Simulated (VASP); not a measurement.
Here is a VASP 6.6.1 calculation.

INCAR

```
SYSTEM = In2Se3
PREC = Accurate
ENCUT = 520
EDIFF = 1E-7
ISMEAR = 0
SIGMA = 0.01
LREAL = .False.
LASPH = .True.
NELM = 100
ALGO = Normal
ISIF = 2
LWAVE = .False.
LCHARG = .False.
GGA = PS
NBANDS = 30
```

File KPOINTS:

```
Automatic mesh
0
Gamma
  10 10 4
  0 0 0
```

The input POSCAR:

```
In2Se3
1.0
    3.9452411449      0.0009430306     -0.0016244901
    1.9718440899      3.4171639729     -0.0032052700
    0.0122911951      0.0212569950      9.6144005513
In Se
2 3
Direct
    0.3333571679      0.3343069740      0.8076683769
    0.6666428321      0.6656930260      0.1923316231
    0.0000000000      0.0000000000      0.0000000000
    0.3333145939      0.3317604272      0.3315999743
    0.6666854061      0.6682395728      0.6684000257
```

Potentials or basis: VASP PAW PBE potentials, release 64 (In_d, Se).

The run is started by

```sh
$ cat potpaw_PBE.64/In_d/POTCAR potpaw_PBE.64/Se/POTCAR > POTCAR
$ mpirun -np 1 vasp_std > vasp.out
```

Problem. Estimate the band gap on the k mesh.

Solution. Zero (filled and empty bands touch).

Problem. What does it give for the pressure?

Solution. 0.1 GPa.

Problem. Estimate the largest force.

Solution. 0.021 eV/Å.

Forces in eV/Å, atoms in the order of the input:
```
In   0.000  0.000  0.006
In   0.000  0.000 -0.006
Se   0.000  0.000  0.000
Se   0.000  0.000  0.021
Se   0.000  0.000 -0.021
```

Caveat: the PAW data sets were made with another functional, which shifts forces and pressure a little; spin-orbit coupling is left out, which moves the levels of the heavy elements.

Run time: the PBEsol single point behind this (5 atoms in its input) took 9.8 min of wall time on one MPI rank of Intel Xeon Platinum 8488C (Sapphire Rapids). The host was shared, so the time is rough.
